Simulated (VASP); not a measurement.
# B (R-3m) in VASP: notebook

Runs on B. Level: r2SCAN. Tasks: relaxation of cell and atoms.

Program: VASP 6.6.1. These are calculated values, not measurements. Logs are shortened: lines on timing, memory, paths and dates and some standing lists are left out, and cuts for length are marked.

### Step 1. The cell of the first run

The structure is trigonal, space group R-3m (No. 166). The conventional cell has a = 2.629 Å, b = 2.629 Å, c = 3.356 Å, α = 90.00°, β = 90.00°, γ = 120.00°. B (site symmetry -3m) has 6 B at 1.89 Å within 2.5 Å.

### Step 2. Relaxation of cell and atoms, r2SCAN

The input, POSCAR:

```
B
1.0
    1.3143550782      0.7588432582      1.1187521523
   -1.3143550782      0.7588432582      1.1187521523
    0.0000000000     -1.5176865164      1.1187521523
B
1
Direct
    0.5000000000      0.5000000000      0.5000000000
```

The input, INCAR.step1:

```
  ALGO = Normal
  EDIFF = 1E-4
  ENCUT = 600
  GGA = PE
  ISMEAR = 0
  LASPH = T
  LCHARG = F
  LREAL = F
  LWAVE = T
  NELM = 80
  PREC = Accurate
  SIGMA = 0.1
```

The input, INCAR.step2:

```
  ALGO = Normal
  EDIFF = 1E-7
  EDIFFG = -0.01
  ENCUT = 600
  IBRION = 2
  ISIF = 3
  ISMEAR = 0
  ISTART = 1
  LASPH = T
  LCHARG = F
  LMIXTAU = T
  LREAL = F
  LWAVE = F
  METAGGA = R2SCAN
  NELM = 80
  NSW = 100
  PREC = Accurate
  SIGMA = 0.1
```

The input, KPOINTS:

```
k-points
0
Gamma
  30 30 30
```

Potentials or basis: VASP PAW PBE potentials, release 64 (B).

The run is started by

```sh
> cat potpaw_PBE.64/B/POTCAR > POTCAR
> cp INCAR.step1 INCAR
> mpirun -np 1 vasp_std > vasp.out
> cp INCAR.step2 INCAR
> mpirun -np 1 vasp_std > vasp.out
```

OUTCAR:

```text
EDIFF = 1E-7
   EDIFFG = -0.01
   ENCUT = 600
   IBRION = 2
   ISIF = 3
   ISMEAR = 0
   ISTART = 1
   LASPH = T
   LREAL = F
   METAGGA = R2SCAN
   NELM = 80
   NSW = 100
   PREC = Accurate

 ion  position               nearest neighbor table
   1  0.500  0.500  0.500-

  LATTYP: Found a trigonal (rhomboedric) cell.
 ALAT       =     1.8854651257
 COS(alpha) =     0.0281071153

  Lattice vectors:

 A1 = (   1.3143550782,   0.7588432582,   1.1187521523)
 A2 = (  -1.3143550782,   0.7588432582,   1.1187521523)
 A3 = (   0.0000000000,  -1.5176865164,   1.1187521523)

Analysis of symmetry for initial positions (statically):
=====================================================================
 Subroutine PRICEL returns:
 Original cell was already a primitive cell.

 Routine SETGRP: Setting up the symmetry group for a
 trigonal (rhombohedral) supercell.

 Subroutine GETGRP returns: Found 12 space group operations
 (whereof 12 operations were pure point group operations)
 out of a pool of 12 trial point group operations.

The static configuration has the point symmetry D_3d.

Analysis of symmetry for dynamics (positions and initial velocities):
=====================================================================
 Subroutine PRICEL returns:
 Original cell was already a primitive cell.

 Routine SETGRP: Setting up the symmetry group for a
 trigonal (rhombohedral) supercell.

 Subroutine GETGRP returns: Found 12 space group operations
 (whereof 12 operations were pure point group operations)
 out of a pool of 12 trial point group operations.

The dynamic configuration has the point symmetry D_3d.

 Subroutine INISYM returns: Found 12 space group operations
 (whereof 12 operations are pure point group operations),
 and found     1 'primitive' translations

----------------------------------------------------------------------------------------

                                     Primitive cell

  volume of cell :       6.6950

  direct lattice vectors                    reciprocal lattice vectors
     1.314355078  0.758843258  1.118752152     0.380414706  0.219632533  0.297951010
    -1.314355078  0.758843258  1.118752152    -0.380414706  0.219632533  0.297951010
     0.000000000 -1.517686516  1.118752152     0.000000000 -0.439265065  0.297951010

  length of vectors
     1.885465126  1.885465126  1.885465126     0.530781124  0.530781124  0.530781124

[... 103 lines left out ...]
   METAGGA = R2SCAN    functional components
   LHFCALC =     F    Hartree Fock is set to
   AEXX    =    0.0000 exact exchange contribution
   IVDW    =     0    specifies the selected vdW correction
   LEPSILON=     F    determine dielectric tensor
   LRPA    =     F    only Hartree local field effects (RPA)
 conjugate gradient relaxation of ions
 non-spin polarized calculation
 Gauss-broadening in eV      SIGMA  =   0.10
  energy-cutoff  :      600.00
  volume of cell :        6.69
 maximum number of plane-waves:       235
   NGX =  7   NGY =  7   NGZ =  7

--------------------------------------- Ionic step        1  -------------------------------------------

 number of electron       3.0000000 magnetization

 Free energy of the ion-electron system (eV)
  ---------------------------------------------------
  ext. energy  EPLUGINS =         0.00000000
  ---------------------------------------------------
  free energy    TOTEN  =        -6.13589990 eV

  energy without entropy =       -6.13445173  energy(sigma->0) =       -6.13517581

------------------------ aborting loop because EDIFF is reached ----------------------------------------

  FORCE on cell =-STRESS in cart. coord.  units (eV):
  Direction    XX          YY          ZZ          XY          YZ          ZX
  --------------------------------------------------------------------------------------
  -------------------------------------------------------------------------------------
  Total        0.0220344      0.0220344     -0.0268554      0.0000000      0.0000000     -0.0000000
  in kB        5.2730433      5.2730433     -6.4267548      0.0000000      0.0000000     -0.0000000
  external PRESSURE =       1.3731106 kB  Pullay stress =       0.0000000 kB
[... 86 lines left out ...]
  FREE ENERGIE OF THE ION-ELECTRON SYSTEM (eV)
  ---------------------------------------------------
  free  energy   TOTEN  =        -6.1361609070 eV

  energy  without entropy=       -6.1347353300  energy(sigma->0) =       -6.13544812

[... ionic steps 4 to 16 ...]

--------------------------------------- Ionic step       17  -------------------------------------------

 number of electron       3.0000000 magnetization

------------------------ aborting loop because EDIFF is reached ----------------------------------------
[... 65 lines left out ...]
--------------------------------------- Ionic step       19  -------------------------------------------

 number of electron       3.0000000 magnetization

 Free energy of the ion-electron system (eV)
  ---------------------------------------------------
  ext. energy  EPLUGINS =         0.00000000
  ---------------------------------------------------
  free energy    TOTEN  =        -6.13723438 eV

  energy without entropy =       -6.13599919  energy(sigma->0) =       -6.13661679

 E-fermi :   7.0341     XC(G=0): -13.2780

 val. band max:        7.0321975834   @ k =  -0.3333   0.1667  -0.0000
 cond. band min:       7.0376037019   @ k =   0.3667   0.2333   0.1667
 fundamental gap:      0.0054061185
 Fermi energy:         7.0340633933

 k-point     1 :       0.0000    0.0000    0.0000
  band No.  band energies     occupation
      1      -9.7854      2.00000
      2      21.7008      0.00000
      3      21.7017      0.00000
      4      21.7017      0.00000
      5      32.0587      0.00000
[... 177 lines left out ...]
 k-point    24 :       0.2667    0.0333    0.0000
  band No.  band energies     occupation
      1      -7.1738      2.00000
      2       9.6181      0.00000
      3      23.3293      0.00000
      4      23.7167      0.00000
      5      35.3319      0.00000

 [... further k-points ...]

------------------------ aborting loop because EDIFF is reached ----------------------------------------

  FORCE on cell =-STRESS in cart. coord.  units (eV):
  Direction    XX          YY          ZZ          XY          YZ          ZX
  --------------------------------------------------------------------------------------
  -------------------------------------------------------------------------------------
  Total       -0.0002918     -0.0002918      0.0008113     -0.0000000      0.0000000      0.0000000
  in kB       -0.0697476     -0.0697476      0.1938984     -0.0000000      0.0000000      0.0000000
  external PRESSURE =       0.0181344 kB  Pullay stress =       0.0000000 kB
[... 16 lines left out ...]
  FREE ENERGIE OF THE ION-ELECTRON SYSTEM (eV)
  ---------------------------------------------------
  free  energy   TOTEN  =        -6.1372343822 eV

  energy  without entropy=       -6.1359991938  energy(sigma->0) =       -6.13661679

 reached required accuracy - stopping structural energy minimisation
```

Wall time 22 min (1 thread of Intel Xeon Platinum 8259CL at 2.50GHz (Skylake/Cascade Lake), shared host); peak memory 0.21 GiB.

What came out:

* Free energy: -6.1372 eV
* Relaxed volume: 6.70 Å³/atom
* Relaxed cell: a = 1.886 Å, b = 1.886 Å, c = 1.886 Å, α = 90.00°, β = 90.00°, γ = 90.00°
* Space group after relaxing (to 0.1 Å): Pm-3m (No. 221)
* Energy gained by relaxing: 1.3 meV/atom
* Ionic steps: 19
* Pressure after relaxing: 0.0 GPa
* Band gap on the k mesh: zero (an odd number of electrons rules out a gap without spin polarisation)

Step by step:
```
step  energy change (eV)  largest force (eV/Å)  pressure (GPa)  volume (Å³)
   1              0.0000                0.0000            0.14         6.69
   2             -0.0001                0.0000           -0.04         6.70
   3             -0.0003                0.0000           -0.54         6.72
   4             -0.0004                0.0000           -1.59         6.75
   5              0.0002                0.0000           -3.68         6.81
   6             -0.0005                0.0000           -1.92         6.76
   7             -0.0006                0.0000           -2.83         6.79
   8             -0.0006                0.0000           -2.29         6.77
   9             -0.0007                0.0000           -2.55         6.78
  10             -0.0007                0.0000           -2.44         6.77
  11             -0.0007                0.0000           -2.44         6.77
  12             -0.0007                0.0000           -2.45         6.77
  13             -0.0008                0.0000           -2.47         6.78
  14             -0.0007                0.0000           -2.51         6.78
  15             -0.0008                0.0000           -2.49         6.78
  16             -0.0008                0.0000           -2.37         6.77
  17             -0.0009                0.0000           -2.04         6.76
  18             -0.0012                0.0000           -1.37         6.74
  19             -0.0013                0.0000            0.00         6.70
```

Final structure:
```cif
data_structure
_symmetry_space_group_name_H-M 'P 1'
_symmetry_Int_Tables_number 1
_cell_length_a 1.8855
_cell_length_b 1.8855
_cell_length_c 1.8855
_cell_angle_alpha 90.002
_cell_angle_beta 90.002
_cell_angle_gamma 90.002
_cell_volume 6.70
loop_
_atom_site_label
_atom_site_type_symbol
_atom_site_fract_x
_atom_site_fract_y
_atom_site_fract_z
_atom_site_occupancy
B1 B 0.50000 0.50000 0.50000 1
```

Levels at points of the mesh, in eV from the Fermi level:
| k point | band 1 | band 2 | band 3 | band 4 | band 5 |
| --- | --- | --- | --- | --- | --- |
| (0.00, 0.00, 0.00) | -16.82 | 14.67 | 14.67 | 14.67 | 25.02 |
| (0.50, 0.00, 0.00) | -8.66 | -6.77 | 18.89 | 18.89 | 32.38 |
| (0.50, 0.50, 0.00) | -2.04 | -2.04 | 4.42 | 8.73 | 22.35 |
| (0.50, 0.50, 0.50) | 3.77 | 3.77 | 3.77 | 17.17 | 17.17 |

Caveat: the PAW data sets were made with another functional, which shifts forces and pressure a little; an odd number of electrons without spin polarisation forces a metal; a magnetic or distorted state may lie lower.

### Step 3. Relaxation of cell and atoms, r2SCAN

This run uses another cell than the first one, of 6.71 Å³/atom.

The input, POSCAR:

```
B
1.0
    1.3229703372      0.7638172803      1.1066668360
   -1.3229703372      0.7638172803      1.1066668360
    0.0000000000     -1.5276345606      1.1066668360
B
1
Direct
    0.5000000000      0.5000000000      0.5000000000
```

The input, INCAR.step1:

```
SYSTEM = B
ALGO = Normal
EDIFF = 1E-4
ENCUT = 600
GGA = PE
ISMEAR = 0
LASPH = .True.
LCHARG = .False.
LREAL = .False.
LWAVE = .True.
NELM = 80
PREC = Accurate
SIGMA = 0.1
```

The input, INCAR.step2:

```
SYSTEM = B
ALGO = Normal
EDIFF = 1E-7
EDIFFG = -0.01
ENCUT = 600
IBRION = 2
ISIF = 3
ISMEAR = 0
ISTART = 1
LASPH = .True.
LCHARG = .False.
LMIXTAU = .True.
LREAL = .False.
LWAVE = .False.
METAGGA = R2SCAN
NELM = 80
NSW = 100
PREC = Accurate
SIGMA = 0.1
```

The input, KPOINTS:

```
k-points
0
Gamma
  30 30 30
  0 0 0
```

Potentials or basis: VASP PAW PBE potentials, release 64 (B).

The run is started by

```sh
> cat potpaw_PBE.64/B/POTCAR > POTCAR
> cp INCAR.step1 INCAR
> mpirun -np 1 vasp_std > vasp.out
> cp INCAR.step2 INCAR
> mpirun -np 1 vasp_std > vasp.out
```

Run time: 53 min. Hardware: 1 thread of AMD EPYC 7R43 (Zen 3), shared host; peak memory 0.17 GiB.

It converged, with:

```
Free energy                           : -6.1372 eV
Relaxed volume                        : 6.70 Å³/atom
Relaxed cell                          : a = 1.885 Å, b = 1.885 Å, c = 1.885 Å, α = 90.05°, β = 90.05°, γ = 90.05°
Space group after relaxing (to 0.1 Å) : Pm-3m (No. 221)
Energy gained by relaxing             : 0.9 meV/atom
Ionic steps                           : 18
Pressure after relaxing               : 0.1 GPa
Band gap on the k mesh                : zero (an odd number of electrons rules out a gap without spin polarisation)
```

Stress tensor (GPa, compression positive):
```
-0.01  0.00  0.00
 0.00 -0.01  0.00
 0.00  0.00  0.22
```

The path:
```
step  energy change (eV)  largest force (eV/Å)  pressure (GPa)  volume (Å³)
   1              0.0000                0.0000           -0.23         6.71
   2             -0.0001                0.0000            0.10         6.70
   3             -0.0002                0.0000            1.09         6.67
   4              0.0000                0.0000            3.13         6.62
   5             -0.0002                0.0000            1.44         6.66
   6             -0.0002                0.0000            2.06         6.65
   7             -0.0003                0.0000            1.77         6.65
   8             -0.0003                0.0000            1.79         6.65
   9             -0.0003                0.0000            1.85         6.65
  10             -0.0003                0.0000            1.97         6.65
  11             -0.0004                0.0000            2.22         6.64
  12             -0.0005                0.0000            2.08         6.64
  13             -0.0006                0.0000            1.68         6.65
  14             -0.0008                0.0000            0.89         6.68
  15             -0.0008                0.0000           -0.63         6.72
  16             -0.0009                0.0000            0.13         6.70
  17             -0.0009                0.0000            0.08         6.70
  18             -0.0009                0.0000            0.07         6.70
```

Final structure:
```
B
1.0
     1.33370    0.77001    1.08750
    -1.33370    0.77001    1.08750
     0.00000   -1.54003    1.08750
B
1
Direct
  0.50000 0.50000 0.50000
```

Levels at points of the mesh, in eV from the Fermi level:
```tsv
k point	band 1	band 2	band 3	band 4	band 5
(0.00, 0.00, 0.00)	-16.82	14.66	14.68	14.68	25.03
(0.50, 0.00, 0.00)	-8.66	-6.78	18.89	18.90	32.39
(0.50, 0.50, 0.00)	-2.06	-2.03	4.43	8.73	22.36
(0.50, 0.50, 0.50)	3.76	3.76	3.80	17.16	17.21
```

Caveat: the PAW data sets were made with another functional, which shifts forces and pressure a little; an odd number of electrons without spin polarisation forces a metal; a magnetic or distorted state may lie lower.
